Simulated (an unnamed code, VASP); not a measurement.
**Two plane-wave programs on Zn2Ga2O3**

```
Zn Ga O
1.0
     3.05779    0.00000    0.00000
    -1.52890    2.64812    0.00000
     0.00000    0.00000   11.93899
Zn Ga O
2 2 3
Direct
  0.33333 0.66667 0.10456
  0.66667 0.33333 0.89544
  0.00000 0.00000 0.66943
  0.00000 0.00000 0.33057
  0.66667 0.33333 0.20724
  0.33333 0.66667 0.79276
  0.00000 0.00000 0.00000
```

Alike in both runs: task single point; functional PBE; k mesh 6 × 6 × 2; occupations gaussian, width 0.1 eV; collinear spin.

```csv
,VASP,unnamed code
version,VASP 6.6.1,unnamed code
potentials or method,"VASP PAW PBE potentials, release 64 (Zn, Ga_d, O)","scalar-relativistic, plane waves, PAW"
plane-wave cutoff (eV),520,420
valence electrons in the cell,68,68
```

```csv
,VASP,unnamed code,unnamed code less VASP
gap on the k mesh at the Fermi level (eV),none,none,-
pressure (GPa),0.8,0.3,-0.48
"traceless stress, the component that is largest in VASP (GPa)",-0.10,-0.13,-0.032
rms of the force components (eV/Å),0.040,0.036,-0.0035
net moment per atom (μB),0.00,0.00,0.000
```

Atom by atom the forces differ by 0.014 eV/Å (rms over components). A gap of «none» marks a metal or a gap that the smearing closes. The unnamed code's warnings: seeded moment not kept.

The k mesh is coarse, so the values compare programs but aren't converged.

Time and hardware:

|  | VASP | unnamed code |
| --- | --- | --- |
| wall time | not given | 11 s |
| run on | 1 core | 1 thread |
| processor | virtual AMD Turin | Intel Xeon at 2.7 GHz |
| launch command | `mpirun -np 1 vasp_std > vasp.out` | `dft run input.yaml --threads 1 --pin off --max-ram 2560MiB --backend cpu --events-out ev --progress --plain --runs-dir out` |

Each run was timed once on a shared host, so it is rough. A run may also have computed things that aren't shown. The unnamed code was a development build.
